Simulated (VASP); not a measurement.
# ScIn3As in VASP: notebook

ScIn3As is run at these levels: PBE; tasks: single point.

Program: VASP 6.6.1. These are calculated values, not measurements. Logs are shortened: lines on timing, memory, paths and dates and some standing lists are left out, and cuts for length are marked.

## (1) The cell of the first run

The typed cell holds 5 atoms: a = 6.202 Å, b = 6.202 Å, c = 5.131 Å, α = 90.00°, β = 90.00°, γ = 120.00°.

The cell was generated, and may not be a known phase.

## (2) Single point, PBE

File INCAR:

```
PREC = Accurate
ENCUT = 500
EDIFF = 1E-6
ISMEAR = 0
SIGMA = 0.2
LREAL = F
LASPH = T
NELM = 120
ALGO = Normal
ISIF = 2
LWAVE = F
LCHARG = T
GGA = PE
LELF = T
LVHAR = T
NBANDS = 36
GGA_COMPAT = F
```

File KPOINTS:

```
regular mesh
0
Gamma
  4 4 3
```

File POSCAR:

```
ScIn3As
1.0
    6.2017753247     -0.0000000037      0.0000000000
   -3.1008876592      5.3708949816      0.0000000000
    0.0000000000      0.0000000000      5.1306357980
Sc In As
1 3 1
Direct
    0.0000000000      0.0000000000      0.2849142098
    0.5000000000      0.0000000000      0.2856894739
    0.0000000000      0.5000000000      0.2856894739
    0.5000000000      0.5000000000      0.2856894739
    0.0000000000      0.0000000000     -0.2152872214
```

Potentials or basis: VASP PAW PBE potentials, release 64 (Sc_sv, In_d, As).

On the command line:

```
$ cat potpaw_PBE.64/Sc_sv/POTCAR potpaw_PBE.64/In_d/POTCAR potpaw_PBE.64/As/POTCAR > POTCAR
$ mpirun -np 1 vasp_std > vasp.out
```

OUTCAR:

```text
PREC = Accurate
   ENCUT = 500
   EDIFF = 1E-6
   ISMEAR = 0
   LREAL = F
   LASPH = T
   NELM = 120
   ISIF = 2
   GGA = PE

 ion  position               nearest neighbor table
   1  0.000  0.000  0.285-   5 2.56   5 2.57   4 3.10   4 3.10   2 3.10   2 3.10   3 3.10   3 3.10

   2  0.500  0.000  0.286-   3 3.10   3 3.10   4 3.10   4 3.10   1 3.10   1 3.10
   3  0.000  0.500  0.286-   2 3.10   2 3.10   4 3.10   4 3.10   1 3.10   1 3.10
   4  0.500  0.500  0.286-   3 3.10   3 3.10   2 3.10   2 3.10   1 3.10   1 3.10
   5  0.000  0.000  0.785-   1 2.56   1 2.57

  LATTYP: Found a hexagonal cell.
 ALAT       =     6.2017753247
 C/A-ratio  =     0.8272850159

  Lattice vectors:

 A1 = (   6.2017753247,  -0.0000000037,   0.0000000000)
 A2 = (  -3.1008876592,   5.3708949816,   0.0000000000)
 A3 = (   0.0000000000,   0.0000000000,   5.1306357980)

Analysis of symmetry for initial positions (statically):
=====================================================================
 Subroutine PRICEL returns:
 Original cell was already a primitive cell.

 Routine SETGRP: Setting up the symmetry group for a
 hexagonal supercell.

 Subroutine GETGRP returns: Found 12 space group operations
 (whereof 12 operations were pure point group operations)
 out of a pool of 24 trial point group operations.

The static configuration has the point symmetry C_6v.

Analysis of symmetry for dynamics (positions and initial velocities):
=====================================================================
 Subroutine PRICEL returns:
 Original cell was already a primitive cell.

 Routine SETGRP: Setting up the symmetry group for a
 hexagonal supercell.

 Subroutine GETGRP returns: Found 12 space group operations
 (whereof 12 operations were pure point group operations)
 out of a pool of 24 trial point group operations.

The dynamic configuration has the point symmetry C_6v.

 Subroutine INISYM returns: Found 12 space group operations
 (whereof 12 operations are pure point group operations),
 and found     1 'primitive' translations

[... 77 lines left out ...]
   ISPIN  =      1    spin polarized calculation?
   LNONCOLLINEAR =      F non collinear calculations
   LSORBIT =      F    spin-orbit coupling
   LASPH  =      T    aspherical Exc in radial PAW
   ENCUT  =  500.0 eV  36.75 Ry    6.06 a.u.  11.31 11.31  9.35*2*pi/ulx,y,z
   NELM   =    120;   NELMIN=  2; NELMDL= -5     # of ELM steps
   EDIFF  = 0.1E-05   stopping-criterion for ELM
   LREAL  =      F    real-space projection
   EDIFFG = 0.1E-04   stopping-criterion for IOM
   NSW    =      0    number of steps for IOM
   IBRION =     -1    ionic relax: 0-MD 1-quasi-New 2-CG
   NFREE  =      0    steps in history (QN), initial steepest desc. (CG)
   ISIF   =      2    stress and relaxation
   ISYM   =      2    0-nonsym 1-usesym 2-fastsym
   POTIM  = 0.5000    time-step for ionic-motion
   TEBEG  =    0.0;   TEEND  =   0.0 temperature during run
   PSTRESS=    0.0 pullay stress
   NELECT =      55.0000    total number of electrons
   NUPDOWN=      -1.0000    fix difference up-down
   EMIN   =  10.00;   EMAX   =-10.00  energy-range for DOS
   EFERMI =   0.00;   METHOD = LEGACY
   ISMEAR =     0;   SIGMA  =   0.20  broadening in eV -4-tet -1-fermi 0-gaus
   EFERMI_NEDOS =   21; number of points for ismear=-14 and -15
   IALGO  =     38    algorithm
   IMIX   =      4    mixing-type and parameters
     AMIX     =   0.40;   BMIX     =  1.00
     AMIX_MAG =   1.60;   BMIX_MAG =  1.00
  volume/ion in A,a.u.               =      34.18       230.65
  Fermi-wavevector in a.u.,A,eV,Ry     =   1.121892  2.120069 17.124863  1.258642
  Thomas-Fermi vector in A             =   2.258549
   LORBIT       =      0    0 simple, 1 ext, 2 COOP (PROOUT), +10 PAW based schemes
   GGA     = PE    functional components
   LHFCALC =     F    Hartree Fock is set to
   AEXX    =    0.0000 exact exchange contribution
   IVDW    =     0    specifies the selected vdW correction
   LEPSILON=     F    determine dielectric tensor
   LRPA    =     F    only Hartree local field effects (RPA)
 non-spin polarized calculation
 Gauss-broadening in eV      SIGMA  =   0.20
  energy-cutoff  :      500.00
  volume of cell :      170.90
 maximum number of plane-waves:      4364
 NGX is ok and might be reduce to    48

 number of electron      55.0000013 magnetization

 Free energy of the ion-electron system (eV)
  ---------------------------------------------------
  ext. energy  EPLUGINS =         0.00000000
  ---------------------------------------------------
  free energy    TOTEN  =       -18.41135848 eV

  energy without entropy =      -18.34251899  energy(sigma->0) =      -18.37693874

 E-fermi :   3.3757     XC(G=0):  -8.3692

 val. band max:        3.3137072502   @ k =   0.5000  -0.0000   0.0000
 cond. band min:       3.3830121213   @ k =   0.2500  -0.0000   0.0000
 fundamental gap:      0.0693048711
 Fermi energy:         3.3756884329

 k-point     1 :       0.0000    0.0000    0.0000
  band No.  band energies     occupation
      1     -45.8573      2.00000
      2     -24.5511      2.00000
      3     -24.5511      2.00000
      4     -24.4750      2.00000
      5     -11.5452      2.00000
      6     -11.3973      2.00000
[... 301 lines left out ...]
     35       6.4707      0.00000
     36       7.3546      0.00000

------------------------ aborting loop because EDIFF is reached ----------------------------------------

  FORCE on cell =-STRESS in cart. coord.  units (eV):
  Direction    XX          YY          ZZ          XY          YZ          ZX
  --------------------------------------------------------------------------------------
  -------------------------------------------------------------------------------------
  Total       -0.1919398     -0.1919398     -0.0078575      0.0000000     -0.0000000     -0.0000000
  in kB       -1.7994579     -1.7994579     -0.0736650      0.0000000     -0.0000000     -0.0000000
  external PRESSURE =      -1.2241936 kB  Pullay stress =       0.0000000 kB

 VOLUME and BASIS-vectors are now :
 -----------------------------------------------------------------------------
  energy-cutoff  :      500.00
  volume of cell :      170.90
      direct lattice vectors                 reciprocal lattice vectors
     6.201775325 -0.000000004  0.000000000     0.161244152  0.093094354  0.000000000
    -3.100887659  5.370894982  0.000000000     0.000000000  0.186188709  0.000000000
     0.000000000  0.000000000  5.130635798     0.000000000  0.000000000  0.194907618

 POSITION                                       TOTAL-FORCE (eV/Angst)
 -----------------------------------------------------------------------------------
      0.00000      0.00000      1.46179        -0.000000     -0.000000     -0.000627
      3.10089     -0.00000      1.46577         0.000000     -0.000000     -0.001195
     -1.55044      2.68545      1.46577        -0.000000      0.000000     -0.001195
      1.55044      2.68545      1.46577         0.000000     -0.000000     -0.001195
      0.00000      0.00000      4.02608        -0.000000     -0.000000      0.004212
 -----------------------------------------------------------------------------------
    total drift:                               -0.000000     -0.000001     -0.002551

  FREE ENERGIE OF THE ION-ELECTRON SYSTEM (eV)
  ---------------------------------------------------
  free  energy   TOTEN  =       -18.4113584835 eV

  energy  without entropy=      -18.3425189933  energy(sigma->0) =      -18.37693874
```

stdout:

```text
POSCAR found type information on POSCAR ScInAs
 POSCAR found :  3 types and       5 ions
 scaLAPACK will be used
 LDA part: xc-table for (Slater+PW92), standard interpolation
 POSCAR, INCAR and KPOINTS ok, starting setup
 FFT: planning ... GRIDC
 FFT: planning ... GRID_SOFT
 FFT: planning ... GRID
 WAVECAR not read
 entering main loop
```

Wall time 76 s (1 thread of Intel Xeon (Emerald Rapids), shared host); peak memory 0.3 GiB.

What came out:

| Quantity | Value |
| --- | --- |
| Free energy | -18.4114 eV |
| Pressure | -0.1 GPa |
| Largest force | 0.004 eV/Å |
| Band gap on the k mesh | zero (an odd number of electrons rules out a gap without spin polarisation) |

Forces in eV/Å, atoms in the order of the input:
```
Sc   0.000  0.000 -0.001
In   0.000  0.000 -0.001
In   0.000  0.000 -0.001
In   0.000  0.000 -0.001
As   0.000  0.000  0.004
```

Caveat: the k points lie up to 0.41 Å⁻¹ apart, too coarse for converged energies and pressures of a metal; spin-orbit coupling is left out, which moves the levels of the heavy elements.

## (3) Single point, PBE

This run uses another cell than the first one, of 33.40 Å³/atom.

File INCAR:

```
SYSTEM = ScIn3As
  ALGO = Normal
  EDIFF = 1E-6
  ENCUT = 500
  GGA = PE
  GGA_COMPAT = .FALSE.
  ISIF = 2
  ISMEAR = 0
  LASPH = .TRUE.
  LCHARG = .TRUE.
  LELF = .TRUE.
  LREAL = .FALSE.
  LVHAR = .TRUE.
  LWAVE = .FALSE.
  NBANDS = 36
  NELM = 120
  PREC = Accurate
  SIGMA = 0.2
```

File KPOINTS:

```
k-points
0
G
  3 3 3
  0 0 0
```

File POSCAR:

```
ScIn3As
1.0
    6.1323498378      0.0000000000      0.0000000000
   -3.0661749189      5.3107707444      0.0000000000
    0.0000000000      0.0000000000      5.1272123835
Sc In As
1 3 1
Direct
    0.0000000000      0.0000000000      0.0000000000
    0.5000000000      0.0000000000      0.0000000000
    0.0000000000      0.5000000000      0.0000000000
    0.5000000000      0.5000000000      0.0000000000
    0.0000000000      0.0000000000      0.5000000000
```

Potentials or basis: VASP PAW PBE potentials, release 64 (Sc_sv, In_d, As).

On the command line:

```
$ cat potpaw_PBE.64/Sc_sv/POTCAR potpaw_PBE.64/In_d/POTCAR potpaw_PBE.64/As/POTCAR > POTCAR
$ mpirun -np 1 vasp_std > vasp.out
```

OUTCAR:

```text
SYSTEM = ScIn3As
   EDIFF = 1E-6
   ENCUT = 500
   GGA = PE
   ISIF = 2
   ISMEAR = 0
   LASPH = .TRUE.
   LREAL = .FALSE.
   NELM = 120
   PREC = Accurate

 ion  position               nearest neighbor table
   1  0.000  0.000  0.000-   5 2.56   5 2.56   3 3.07   4 3.07   3 3.07   4 3.07   2 3.07   2 3.07

   2  0.500  0.000  0.000-   3 3.07   4 3.07   4 3.07   3 3.07   1 3.07   1 3.07
   3  0.000  0.500  0.000-   1 3.07   2 3.07   1 3.07   2 3.07   4 3.07   4 3.07
   4  0.500  0.500  0.000-   1 3.07   2 3.07   2 3.07   1 3.07   3 3.07   3 3.07
   5  0.000  0.000  0.500-   1 2.56   1 2.56

  LATTYP: Found a hexagonal cell.
 ALAT       =     6.1323498378
 C/A-ratio  =     0.8360926104

  Lattice vectors:

 A1 = (   6.1323498378,   0.0000000000,   0.0000000000)
 A2 = (  -3.0661749189,   5.3107707444,   0.0000000000)
 A3 = (   0.0000000000,   0.0000000000,   5.1272123835)

Analysis of symmetry for initial positions (statically):
=====================================================================
 Subroutine PRICEL returns:
 Original cell was already a primitive cell.

 Routine SETGRP: Setting up the symmetry group for a
 hexagonal supercell.

 Subroutine GETGRP returns: Found 24 space group operations
 (whereof 24 operations were pure point group operations)
 out of a pool of 24 trial point group operations.

The static configuration has the point symmetry D_6h.

Analysis of symmetry for dynamics (positions and initial velocities):
=====================================================================
 Subroutine PRICEL returns:
 Original cell was already a primitive cell.

 Routine SETGRP: Setting up the symmetry group for a
 hexagonal supercell.

 Subroutine GETGRP returns: Found 24 space group operations
 (whereof 24 operations were pure point group operations)
 out of a pool of 24 trial point group operations.

[... 104 lines left out ...]
   IALGO  =     38    algorithm
   IMIX   =      4    mixing-type and parameters
     AMIX     =   0.40;   BMIX     =  1.00
     AMIX_MAG =   1.60;   BMIX_MAG =  1.00
  volume/ion in A,a.u.               =      33.40       225.37
  Fermi-wavevector in a.u.,A,eV,Ry     =   1.130595  2.136515 17.391586  1.278245
  Thomas-Fermi vector in A             =   2.267292
   LORBIT       =      0    0 simple, 1 ext, 2 COOP (PROOUT), +10 PAW based schemes
   GGA     = PE    functional components
   LHFCALC =     F    Hartree Fock is set to
   AEXX    =    0.0000 exact exchange contribution
   IVDW    =     0    specifies the selected vdW correction
   LEPSILON=     F    determine dielectric tensor
   LRPA    =     F    only Hartree local field effects (RPA)
 non-spin polarized calculation
 Gauss-broadening in eV      SIGMA  =   0.20
  energy-cutoff  :      500.00
  volume of cell :      166.98
 maximum number of plane-waves:      4257
 NGX is ok and might be reduce to    48

 number of electron      54.9999976 magnetization

 Free energy of the ion-electron system (eV)
  ---------------------------------------------------
  ext. energy  EPLUGINS =         0.00000000
  ---------------------------------------------------
  free energy    TOTEN  =       -18.45823172 eV

  energy without entropy =      -18.37903311  energy(sigma->0) =      -18.41863242

 E-fermi :   3.6578     XC(G=0):  -8.4645

 val. band max:        3.6281119478   @ k =   0.3333   0.0000   0.3333
 cond. band min:       3.9362367224   @ k =   0.3333   0.0000   0.0000
 fundamental gap:      0.3081247747
 Fermi energy:         3.6578433351

 k-point     1 :       0.0000    0.0000    0.0000
  band No.  band energies     occupation
      1     -45.5406      2.00000
      2     -24.2309      2.00000
      3     -24.2309      2.00000
      4     -24.2009      2.00000
      5     -11.5099      2.00000
      6     -11.3484      2.00000
[... 223 lines left out ...]
     35       6.7800      0.00000
     36       6.7800      0.00000

------------------------ aborting loop because EDIFF is reached ----------------------------------------

  FORCE on cell =-STRESS in cart. coord.  units (eV):
  Direction    XX          YY          ZZ          XY          YZ          ZX
  --------------------------------------------------------------------------------------
  -------------------------------------------------------------------------------------
  Total        0.2792307      0.2792307      0.0846002      0.0000000      0.0000000      0.0000000
  in kB        2.6792171      2.6792171      0.8117387      0.0000000      0.0000000      0.0000000
  external PRESSURE =       2.0567243 kB  Pullay stress =       0.0000000 kB

 VOLUME and BASIS-vectors are now :
 -----------------------------------------------------------------------------
  energy-cutoff  :      500.00
  volume of cell :      166.98
      direct lattice vectors                 reciprocal lattice vectors
     6.132349838  0.000000000  0.000000000     0.163069627  0.094148293  0.000000000
    -3.066174919  5.310770744  0.000000000     0.000000000  0.188296586  0.000000000
     0.000000000  0.000000000  5.127212383     0.000000000  0.000000000  0.195037756

 POSITION                                       TOTAL-FORCE (eV/Angst)
 -----------------------------------------------------------------------------------
      0.00000      0.00000      0.00000        -0.000000      0.000000      0.000000
      3.06617      0.00000      0.00000         0.000000      0.000000      0.000000
     -1.53309      2.65539      0.00000        -0.000000      0.000000      0.000000
      1.53309      2.65539      0.00000        -0.000000      0.000000      0.000000
      0.00000      0.00000      2.56361        -0.000000      0.000000      0.000000
 -----------------------------------------------------------------------------------
    total drift:                               -0.000000      0.000000      0.000000

  FREE ENERGIE OF THE ION-ELECTRON SYSTEM (eV)
  ---------------------------------------------------
  free  energy   TOTEN  =       -18.4582317236 eV

  energy  without entropy=      -18.3790331133  energy(sigma->0) =      -18.41863242
```

OSZICAR:

```text
N       E                     dE             d eps       ncg     rms          rms(c)
DAV:   1     0.563602870797E+03    0.56360E+03   -0.24474E+04   432   0.166E+03
DAV:   2     0.433953770350E+02   -0.52021E+03   -0.51325E+03   432   0.482E+02
DAV:   3    -0.164433991310E+02   -0.59839E+02   -0.58651E+02   532   0.188E+02
DAV:   4    -0.197455997584E+02   -0.33022E+01   -0.32835E+01   556   0.478E+01
DAV:   5    -0.199309851822E+02   -0.18539E+00   -0.18533E+00   740   0.123E+01    0.879E+00
DAV:   6    -0.187287894180E+02    0.12022E+01   -0.63023E+00   572   0.137E+01    0.413E+00
DAV:   7    -0.185481141212E+02    0.18068E+00   -0.10799E+00   596   0.519E+00    0.250E+00
DAV:   8    -0.184582052000E+02    0.89909E-01   -0.38751E-01   616   0.437E+00    0.660E-01
DAV:   9    -0.184555454670E+02    0.26597E-02   -0.45003E-02   536   0.152E+00    0.345E-01
DAV:  10    -0.184576169660E+02   -0.20715E-02   -0.61404E-03   676   0.473E-01    0.166E-01
DAV:  11    -0.184580796106E+02   -0.46264E-03   -0.62659E-04   560   0.127E-01    0.747E-02
DAV:  12    -0.184582045204E+02   -0.12491E-03   -0.19897E-04   504   0.804E-02    0.170E-02
DAV:  13    -0.184582224011E+02   -0.17881E-04   -0.45771E-05   580   0.285E-02    0.720E-03
DAV:  14    -0.184582308964E+02   -0.84953E-05   -0.17273E-05   380   0.171E-02    0.526E-03
DAV:  15    -0.184582319051E+02   -0.10087E-05   -0.18576E-06   380   0.877E-03    0.168E-03
DAV:  16    -0.184582317236E+02    0.18151E-06   -0.27075E-07   280   0.469E-03
   1 F= -.18458232E+02 E0= -.18418632E+02  d E =-.791986E-01
```

stdout:

```text
POSCAR found type information on POSCAR ScInAs
 POSCAR found :  3 types and       5 ions
 scaLAPACK will be used
 LDA part: xc-table for (Slater+PW92), standard interpolation
 POSCAR, INCAR and KPOINTS ok, starting setup
 FFT: planning ... GRIDC
 FFT: planning ... GRID_SOFT
 FFT: planning ... GRID
 WAVECAR not read
 entering main loop
```

It took 56 s on 1 thread of Intel Xeon 8481C, shared host; peak memory 0.3 GiB.

What came out:

```
Free energy            : -18.4582 eV
Pressure               : 0.2 GPa
Band gap on the k mesh : zero (an odd number of electrons rules out a gap without spin polarisation)
```

Levels at points of the mesh, in eV from the Fermi level:
```
           k point  band 24  band 25  band 26  band 27  band 28  band 29  band 30  band 31
(0.00, 0.00, 0.00)    -2.50    -2.12    -2.12    -1.72     1.23     1.23     1.33     1.50
```

Caveat: the k points lie up to 0.41 Å⁻¹ apart, too coarse for converged energies and pressures of a metal; spin-orbit coupling is left out, which moves the levels of the heavy elements.

The gap in the log of VASP goes by the Fermi energy; the results here count the filled bands.